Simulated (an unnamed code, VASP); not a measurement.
# Two plane-wave programs on Si3Sn

```
Si Sn
1.0
     4.03764    0.00000    0.00000
     0.00000    4.03764    0.00000
     0.00000    0.00000    5.74862
Si Sn
3 1
Direct
  0.50000 0.00000 0.77460
  0.50000 0.50000 0.00000
  0.00000 0.50000 0.22540
  0.00000 0.00000 0.50000
```

Alike in both runs: task single point; functional r2SCAN; k mesh 4 × 4 × 4; no spin polarisation.

|  | VASP | unnamed code |
| --- | --- | --- |
| version | VASP 6.6.1 | unnamed code |
| potentials or method | VASP PAW PBE potentials, release 64 (Si, Sn_d) | plane waves, PAW |
| plane-wave cutoff (eV) | 550 | 500 |
| occupations | gaussian, width 0.01 eV | fixed |
| valence electrons in the cell | 26 | 26 |

```csv
,VASP,unnamed code,unnamed code less VASP
gap on the k mesh at the Fermi level (eV),0.41,0.40,-0.009
```

VASP's potentials were made for PBE, not for r2SCAN.

Run times:

|  | VASP | unnamed code |
| --- | --- | --- |
| wall time | not given | 14 s |
| run on | 1 core | 4 threads |
| processor | Intel Xeon (Emerald Rapids) | Arm Neoverse V2 |
| launch command | `mpirun -np 1 vasp_std > vasp.out` | `dft run input.yaml --threads 4 --pin off --max-ram 3686MiB --backend cpu --events-out ev --progress --plain --runs-dir out` |

Each time is that of a single run on a host shared with other jobs, which can slow it. A time includes anything else that the run computed. The unnamed code was a development build. These times show the scale of the cost.
